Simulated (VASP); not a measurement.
# VN (Fm-3m) in VASP: further runs

VN is run at these levels: r2SCAN; tasks: single point.

Program: VASP 6.6.1. These are calculated values, not measurements. Logs are shortened: lines on timing, memory, paths and dates and some standing lists are left out, and cuts for length are marked.

## Step 1: The cell of the first run

The structure is cubic, space group Fm-3m (No. 225). Conventional cell: a = 4.122 Å, b = 4.122 Å, c = 4.122 Å, α = 90.00°, β = 90.00°, γ = 90.00°. V (site symmetry m-3m) has 6 N at 2.06 Å within 2.7 Å. Within 2.7 Å of N (site symmetry m-3m) lie 6 V at 2.06 Å.

## Step 2: Single point, r2SCAN

Contents of POSCAR:

```
VN
1.0
    0.0000000000      2.0608700000      2.0608700000
    2.0608700000      0.0000000000      2.0608700000
    2.0608700000      2.0608700000      0.0000000000
V N
1 1
Direct
    0.0000000000      0.0000000000      0.0000000000
    0.5000000000      0.5000000000      0.5000000000
```

Contents of INCAR.step1:

```
SYSTEM = VN
  PREC = Accurate
  ENCUT = 660
  ISMEAR = -1
  SIGMA = 0.1
  LREAL = .False.
  LASPH = .True.
  NELM = 120
  NBANDS = 16
  GGA = PE
  ALGO = Normal
  EDIFF = 1E-5
  LWAVE = .True.
  LCHARG = .False.
  GGA_COMPAT = .False.
```

Contents of INCAR.step2:

```
SYSTEM = VN
  PREC = Accurate
  ENCUT = 660
  EDIFF = 1E-6
  ISMEAR = -1
  SIGMA = 0.1
  LREAL = .False.
  LASPH = .True.
  NELM = 120
  ALGO = Normal
  ISIF = 2
  LWAVE = .False.
  LCHARG = .True.
  METAGGA = R2SCAN
  LMIXTAU = .True.
  LELF = .True.
  LVHAR = .True.
  NBANDS = 16
  ISTART = 1
  GGA_COMPAT = .False.
```

Contents of KPOINTS:

```
Automatic mesh
0
Gamma
  4 4 4
  0.5 0.5 0.5
```

Potentials or basis: VASP PAW PBE potentials, release 64 (V_sv, N).

Started as:

```console
$ cat potpaw_PBE.64/V_sv/POTCAR potpaw_PBE.64/N/POTCAR > POTCAR
$ cp INCAR.step1 INCAR
$ mpirun -np 1 vasp_std > vasp.out
$ cp INCAR.step2 INCAR
$ mpirun -np 1 vasp_std > vasp.out
```

OUTCAR:

```text
SYSTEM = VN
   PREC = Accurate
   ENCUT = 660
   EDIFF = 1E-6
   ISMEAR = -1
   LREAL = .False.
   LASPH = .True.
   NELM = 120
   ISIF = 2
   METAGGA = R2SCAN
   ISTART = 1

 ion  position               nearest neighbor table
   1  0.000  0.000  0.000-   2 2.06   2 2.06   2 2.06   2 2.06   2 2.06   2 2.06
   2  0.500  0.500  0.500-   1 2.06   1 2.06   1 2.06   1 2.06   1 2.06   1 2.06

  LATTYP: Found a face centered cubic cell.
 ALAT       =     4.1217400000

  Lattice vectors:

 A1 = (   0.0000000000,   2.0608700000,   2.0608700000)
 A2 = (   2.0608700000,   0.0000000000,   2.0608700000)
 A3 = (   2.0608700000,   2.0608700000,   0.0000000000)

Analysis of symmetry for initial positions (statically):
=====================================================================
 Subroutine PRICEL returns:
 Original cell was already a primitive cell.

 Routine SETGRP: Setting up the symmetry group for a
 face centered cubic supercell.

 Subroutine GETGRP returns: Found 48 space group operations
 (whereof 48 operations were pure point group operations)
 out of a pool of 48 trial point group operations.

The static configuration has the point symmetry O_h .

Analysis of symmetry for dynamics (positions and initial velocities):
=====================================================================
 Subroutine PRICEL returns:
 Original cell was already a primitive cell.

 Routine SETGRP: Setting up the symmetry group for a
 face centered cubic supercell.

 Subroutine GETGRP returns: Found 48 space group operations
 (whereof 48 operations were pure point group operations)
 out of a pool of 48 trial point group operations.

The dynamic configuration has the point symmetry O_h .

 Subroutine INISYM returns: Found 48 space group operations
 (whereof 48 operations are pure point group operations),
 and found     1 'primitive' translations

----------------------------------------------------------------------------------------

                                     Primitive cell

  volume of cell :      17.5058

  direct lattice vectors                    reciprocal lattice vectors
     0.000000000  2.060870000  2.060870000    -0.242615983  0.242615983  0.242615983
     2.060870000  0.000000000  2.060870000     0.242615983 -0.242615983  0.242615983
     2.060870000  2.060870000  0.000000000     0.242615983  0.242615983 -0.242615983

  length of vectors
     2.914510304  2.914510304  2.914510304     0.420223209  0.420223209  0.420223209

  position of ions in fractional coordinates (direct lattice)
     0.000000000  0.000000000  0.000000000
     0.500000000  0.500000000  0.500000000

  ion indices of the primitive-cell ions
   primitive index   ion index
                 1           1
                 2           2

----------------------------------------------------------------------------------------

 KPOINTS: Automatic mesh

Automatic generation of k-mesh.
 Grid dimensions read from file:
 generate k-points for:    4    4    4

 Generating k-lattice:

  Cartesian coordinates                     Fractional coordinates (reciprocal lattice)
    -0.060653996  0.060653996  0.060653996     0.250000000  0.000000000  0.000000000
     0.060653996 -0.060653996  0.060653996     0.000000000  0.250000000  0.000000000
     0.060653996  0.060653996 -0.060653996     0.000000000  0.000000000  0.250000000

  Length of vectors
     0.105055802  0.105055802  0.105055802

  Shift w.r.t. Gamma in fractional coordinates (k-lattice)
     0.500000000  0.500000000  0.500000000

 Subroutine IBZKPT returns following result:
 ===========================================

 Found     10 irreducible k-points:

 Following reciprocal coordinates:
            Coordinates               Weight
  0.125000  0.125000  0.125000      8.000000
  0.375000  0.125000  0.125000     24.000000
 -0.375000  0.125000  0.125000     24.000000
 -0.125000  0.125000  0.125000     24.000000
  0.375000  0.375000  0.125000     24.000000
 -0.375000  0.375000  0.125000     48.000000
 -0.125000  0.375000  0.125000     48.000000
 -0.375000 -0.375000  0.125000     24.000000
  0.375000  0.375000  0.375000      8.000000
 -0.375000  0.375000  0.375000     24.000000
   k-points           NKPTS =     10   k-points in BZ     NKDIM =     10   number of bands    NBANDS=     16
   number of dos      NEDOS =    301   number of ions     NIONS =      2
   total plane-waves  NPLWV =  13824
   dimension x,y,z NGX =    24 NGY =   24 NGZ =   24
   dimension x,y,z NGXF=    48 NGYF=   48 NGZF=   48
   ions per type =               1   1
   NGX,Y,Z   is equivalent  to a cutoff of  13.69, 13.69, 13.69 a.u.
   NGXF,Y,Z  is equivalent  to a cutoff of  27.38, 27.38, 27.38 a.u.
 SYSTEM =  VN
   PREC   = accura    normal or accurate (medium, high low for compatibility)
   ISTART =      1    job   : 0-new  1-cont  2-samecut
   ICHARG =      0    charge: 1-file 2-atom 10-const
   ISPIN  =      1    spin polarized calculation?
   LNONCOLLINEAR =      F non collinear calculations
   LSORBIT =      F    spin-orbit coupling
   LASPH  =      T    aspherical Exc in radial PAW
   ENCUT  =  660.0 eV  48.51 Ry    6.96 a.u.   6.11  6.11  6.11*2*pi/ulx,y,z
   NELM   =    120;   NELMIN=  2; NELMDL=  0     # of ELM steps
   EDIFF  = 0.1E-05   stopping-criterion for ELM
   LREAL  =      F    real-space projection
   EDIFFG = 0.1E-04   stopping-criterion for IOM
   NSW    =      0    number of steps for IOM
   IBRION =     -1    ionic relax: 0-MD 1-quasi-New 2-CG
   NFREE  =      0    steps in history (QN), initial steepest desc. (CG)
   ISIF   =      2    stress and relaxation
   ISYM   =      2    0-nonsym 1-usesym 2-fastsym
   POTIM  = 0.5000    time-step for ionic-motion
   TEBEG  =    0.0;   TEEND  =   0.0 temperature during run
   PSTRESS=    0.0 pullay stress
   NELECT =      18.0000    total number of electrons
   NUPDOWN=      -1.0000    fix difference up-down
   EMIN   =  10.00;   EMAX   =-10.00  energy-range for DOS
   EFERMI =   0.00;   METHOD = LEGACY
   ISMEAR =    -1;   SIGMA  =   0.10  broadening in eV -4-tet -1-fermi 0-gaus
   EFERMI_NEDOS =   21; number of points for ismear=-14 and -15
   IALGO  =     38    algorithm
   IMIX   =      4    mixing-type and parameters
     AMIX     =   0.40;   BMIX     =  1.00
     AMIX_MAG =   1.60;   BMIX_MAG =  1.00
  volume/ion in A,a.u.               =       8.75        59.07
  Fermi-wavevector in a.u.,A,eV,Ry     =   1.652362  3.122510 37.147967  2.730299
  Thomas-Fermi vector in A             =   2.740984
   LORBIT       =      0    0 simple, 1 ext, 2 COOP (PROOUT), +10 PAW based schemes
   METAGGA = R2SCAN    functional components
   LHFCALC =     F    Hartree Fock is set to
   AEXX    =    0.0000 exact exchange contribution
   IVDW    =     0    specifies the selected vdW correction
   LEPSILON=     F    determine dielectric tensor
   LRPA    =     F    only Hartree local field effects (RPA)
 non-spin polarized calculation
  energy-cutoff  :      660.00
  volume of cell :       17.51
 maximum number of plane-waves:       680
   NGX = 13   NGY = 13   NGZ = 13

 number of electron      18.0000005 magnetization

 Free energy of the ion-electron system (eV)
  ---------------------------------------------------
  ext. energy  EPLUGINS =         0.00000000
  ---------------------------------------------------
  free energy    TOTEN  =       -25.64916156 eV

  energy without entropy =      -25.59842859  energy(sigma->0) =      -25.62379507

 E-fermi :  12.0632     XC(G=0): -14.5477

 val. band max:       11.9318706003   @ k =  -0.1250   0.1250   0.1250
 cond. band min:      12.1448925392   @ k =  -0.3750   0.3750   0.3750
 fundamental gap:      0.2130219389
 Fermi energy:        12.0631506213

 k-point     1 :       0.1250    0.1250    0.1250
  band No.  band energies     occupation
      1     -56.0349      2.00000
      2     -28.6351      2.00000
      3     -28.5658      2.00000
      4     -28.5658      2.00000
      5      -6.7063      2.00000
      6       7.9583      2.00000
[... 8 lines left out ...]
     15      26.6752      0.00000
     16      32.1343      0.00000

 k-point     2 :       0.3750    0.1250    0.1250
  band No.  band energies     occupation
      1     -55.9928      2.00000
      2     -28.8756      2.00000
      3     -28.6475      2.00000
      4     -28.5812      2.00000
      5      -5.3861      2.00000
      6       4.7187      2.00000
[... 8 lines left out ...]
     15      25.5221      0.00000
     16      28.4997      0.00000

 k-point     3 :      -0.3750    0.1250    0.1250
  band No.  band energies     occupation
      1     -55.9680      2.00000
      2     -29.0268      2.00000
      3     -28.6471      2.00000
      4     -28.6222      2.00000
      5      -4.4696      2.00000
      6       3.2305      2.00000
[... 8 lines left out ...]
     15      26.6115      0.00000
     16      27.1819      0.00000

 k-point     4 :      -0.1250    0.1250    0.1250
  band No.  band energies     occupation
      1     -56.0103      2.00000
      2     -28.7612      2.00000
      3     -28.6069      2.00000
      4     -28.5965      2.00000
      5      -6.0121      2.00000
      6       5.6526      2.00000
[... 8 lines left out ...]
     15      26.1781      0.00000
     16      30.4176      0.00000

 k-point     5 :       0.3750    0.3750    0.1250
  band No.  band energies     occupation
      1     -55.9756      2.00000
      2     -28.8877      2.00000
      3     -28.6770      2.00000
      4     -28.6653      2.00000
      5      -5.3078      2.00000
      6       4.4938      2.00000
[... 8 lines left out ...]
     15      26.0170      0.00000
     16      27.0918      0.00000

 k-point     6 :      -0.3750    0.3750    0.1250
  band No.  band energies     occupation
      1     -55.9510      2.00000
      2     -28.9156      2.00000
      3     -28.8033      2.00000
      4     -28.6978      2.00000
      5      -4.8017      2.00000
      6       4.8321      2.00000
[... 8 lines left out ...]
     15      25.3507      0.00000
     16      25.7935      0.00000

 k-point     7 :      -0.1250    0.3750    0.1250
  band No.  band energies     occupation
      1     -55.9682      2.00000
      2     -28.9410      2.00000
      3     -28.7182      2.00000
      4     -28.6322      2.00000
      5      -4.8340      2.00000
      6       4.0576      2.00000
[... 8 lines left out ...]
     15      25.4601      0.00000
     16      26.9075      0.00000

 k-point     8 :      -0.3750   -0.3750    0.1250
  band No.  band energies     occupation
      1     -55.9511      2.00000
      2     -28.9544      2.00000
      3     -28.7469      2.00000
      4     -28.7066      2.00000
      5      -5.1337      2.00000
      6       4.9036      2.00000
[... 8 lines left out ...]
     15      25.3796      0.00000
     16      26.1739      0.00000

 k-point     9 :       0.3750    0.3750    0.3750
  band No.  band energies     occupation
      1     -55.9824      2.00000
      2     -28.9908      2.00000
      3     -28.5979      2.00000
      4     -28.5979      2.00000
      5      -4.8371      2.00000
      6       3.6294      2.00000
[... 8 lines left out ...]
     15      26.4663      0.00000
     16      28.3823      0.00000

 k-point    10 :      -0.3750    0.3750    0.3750
  band No.  band energies     occupation
      1     -55.9580      2.00000
      2     -28.9492      2.00000
      3     -28.7798      2.00000
      4     -28.6397      2.00000
      5      -4.5998      2.00000
      6       3.9859      2.00000
[... 8 lines left out ...]
     15      25.1699      0.00000
     16      26.7054      0.00000

------------------------ aborting loop because EDIFF is reached ----------------------------------------

  FORCE on cell =-STRESS in cart. coord.  units (eV):
  Direction    XX          YY          ZZ          XY          YZ          ZX
  --------------------------------------------------------------------------------------
  -------------------------------------------------------------------------------------
  Total       -0.4161776     -0.4161776     -0.4161776      0.0000000      0.0000000     -0.0000000
  in kB      -38.0896915    -38.0896915    -38.0896915      0.0000000      0.0000000     -0.0000000
  external PRESSURE =     -38.0896915 kB  Pullay stress =       0.0000000 kB

 VOLUME and BASIS-vectors are now :
 -----------------------------------------------------------------------------
  energy-cutoff  :      660.00
  volume of cell :       17.51
      direct lattice vectors                 reciprocal lattice vectors
     0.000000000  2.060870000  2.060870000    -0.242615983  0.242615983  0.242615983
     2.060870000  0.000000000  2.060870000     0.242615983 -0.242615983  0.242615983
     2.060870000  2.060870000  0.000000000     0.242615983  0.242615983 -0.242615983

 POSITION                                       TOTAL-FORCE (eV/Angst)
 -----------------------------------------------------------------------------------
      0.00000      0.00000      0.00000        -0.000000     -0.000000     -0.000000
      2.06087      2.06087      2.06087         0.000000      0.000000      0.000000
 -----------------------------------------------------------------------------------
    total drift:                                0.000000     -0.000000     -0.000000

  FREE ENERGIE OF THE ION-ELECTRON SYSTEM (eV)
  ---------------------------------------------------
  free  energy   TOTEN  =       -25.6491615626 eV

  energy  without entropy=      -25.5984285853  energy(sigma->0) =      -25.62379507
```

Wall time 12 s (1 thread of Intel Xeon Platinum 8488C (Sapphire Rapids), shared host); peak memory 0.14 GiB.

Results:

```
Free energy            : -25.6492 eV
Pressure               : -3.8 GPa
Band gap on the k mesh : zero (bands 9 and 10 overlap by 1.46 eV)
```

Caveat: the k points lie up to 0.66 Å⁻¹ apart, too coarse for converged energies and pressures of a metal; the PAW data sets were made with another functional, which shifts forces and pressure a little; the run has no spin polarisation. With open d or f shells a metallic result of r2SCAN can be an artefact of self-interaction; +U or a hybrid may open a gap.

(Continued in part 2 of 2.)
